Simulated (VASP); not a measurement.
Input of a VASP 6.6.1 run:

Contents of POSCAR:

```
ZnS
1.0
    5.3890263884      0.0000000000      0.0000000000
    0.0000000000     -5.3890263884      0.0000000000
    0.0000000000      0.0000000000     -5.3890263884
Zn S
4 4
Direct
    0.0295227773      0.0295227773      0.0000000000
    0.5000000000      0.5000000000      0.0000000000
    0.5000000000      0.0000000000      0.5000000000
    0.0000000000      0.5000000000      0.5000000000
    0.7500000000      0.7500000000      0.7500000000
    0.2500000000      0.2500000000      0.7500000000
    0.2500000000      0.7500000000      0.2500000000
    0.7500000000      0.2500000000      0.2500000000
```

Contents of INCAR.step1:

```
SYSTEM = ZnS
ALGO     = Normal         ! electronic algorithm
EDIFF    = 1E-4           ! SCF threshold, eV
ENCUT    = 520            ! plane-wave cutoff, eV
GGA      = PE             ! functional
ISMEAR   = 0              ! smearing method
LASPH    = .TRUE.         ! aspherical terms in the spheres
LCHARG   = .FALSE.        ! write CHGCAR
LREAL    = .FALSE.        ! projectors in reciprocal space
LWAVE    = .TRUE.         ! write WAVECAR
NBANDS   = 46             ! bands
NELM     = 60             ! most SCF steps
PREC     = Accurate       ! precision mode
SIGMA    = 0.05           ! smearing width, eV
```

File INCAR.step2:

```
SYSTEM = ZnS
ALGO     = Normal         ! electronic algorithm
EDIFF    = 1E-6           ! SCF threshold, eV
ENCUT    = 520            ! plane-wave cutoff, eV
ISIF     = 2              ! what is computed and relaxed
ISMEAR   = 0              ! smearing method
ISTART   = 1            
LASPH    = .TRUE.         ! aspherical terms in the spheres
LCHARG   = .FALSE.        ! write CHGCAR
LMIXTAU  = .TRUE.       
LREAL    = .FALSE.        ! projectors in reciprocal space
LWAVE    = .FALSE.        ! write WAVECAR
METAGGA  = R2SCAN         ! meta-GGA
NBANDS   = 46             ! bands
NELM     = 60             ! most SCF steps
PREC     = Accurate       ! precision mode
SIGMA    = 0.05           ! smearing width, eV
```

File KPOINTS:

```
k-points
0
G
  4 4 4
  0 0 0
```

Potentials or basis: VASP PAW PBE potentials, release 64 (Zn, S).

Run with:

```bash
$ cat potpaw_PBE.64/Zn/POTCAR potpaw_PBE.64/S/POTCAR > POTCAR
$ cp INCAR.step1 INCAR
$ mpirun -np 1 vasp_std > vasp.out
$ cp INCAR.step2 INCAR
$ mpirun -np 1 vasp_std > vasp.out
```

Estimate the band gap on the k mesh.

2.64 eV.

Estimate the largest force.

1.784 eV/Å.

Estimate the pressure.

0.6 GPa.

Forces on the atoms (eV/Å):
```
Zn  -1.183  1.183 -0.619
Zn   0.197 -0.197  0.008
Zn   0.195  0.238 -0.006
Zn  -0.238 -0.195 -0.006
S    0.267 -0.267 -0.231
S    0.714 -0.714  0.781
S   -0.016 -0.063  0.036
S    0.063  0.016  0.036
```

Caveat: the cell differs from its parent crystal (atom 1 (Zn) moved +0.225 Å along Cartesian [1 -1 0]); the PAW data sets were made with another functional, which shifts forces and pressure a little.

Timing: the r2SCAN single point behind this (8 atoms in its input) took 14 min (wall time) on one MPI rank of Intel Xeon 8259CL. The host was shared with other jobs.
